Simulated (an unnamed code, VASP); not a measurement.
**Zn2SiN in VASP and in the unnamed code**

```
Zn Si N
1.0
     2.92771    0.00000    0.00000
    -1.46386    2.53547    0.00000
     0.00000    0.00000    8.49903
Zn Si N
2 1 1
Direct
  0.00000 0.00000 0.28276
  0.00000 0.00000 0.71724
  0.00000 0.00000 0.00000
  0.00000 0.00000 0.50000
```

Alike in both runs: functional PBE; k mesh 18 × 18 × 6; occupations gaussian, width 0.1 eV; collinear spin.

The unnamed code relaxed the structure, and its values are those at the end. VASP's run is a single point on that final structure, the one shown.

|  | VASP | unnamed code |
| --- | --- | --- |
| version | VASP 6.6.1 | unnamed code |
| potentials or method | VASP PAW PBE potentials, release 64 (Zn, Si, N) | scalar-relativistic, plane waves, PAW |
| plane-wave cutoff (eV) | 600 | 420 |
| valence electrons in the cell | 33 | 33 |

|  | VASP | unnamed code | unnamed code less VASP |
| --- | --- | --- | --- |
| gap on the k mesh at the Fermi level (eV) | none | none | - |
| pressure (GPa) | 0.4 | 0.0 | -0.36 |
| rms of the force components (eV/Å) | 0.038 | 0.000 | -0.0378 |
| net moment per atom (μB) | 0.30 | 0.30 | 0.000 |
| size of the moment on the site where the two differ most (μB) | 0.88 | 0.90 | +0.023 |

Site moments also hang on the region over which each program counts them. A gap of «none» marks a metal or a gap that the smearing closes.

How long it took:

- unnamed code: 153 s of wall time on 1 thread of an Intel Xeon at 2.5 GHz (Skylake/Cascade Lake), started by `dft run input.yaml --threads 1 --pin off --max-ram 2560MiB --backend cpu --events-out ev --progress --plain --runs-dir out`.

Each run was timed once on a shared host, so it is rough. The unnamed code's time covers its whole relaxation, of 2 steps. The unnamed code was a development build.
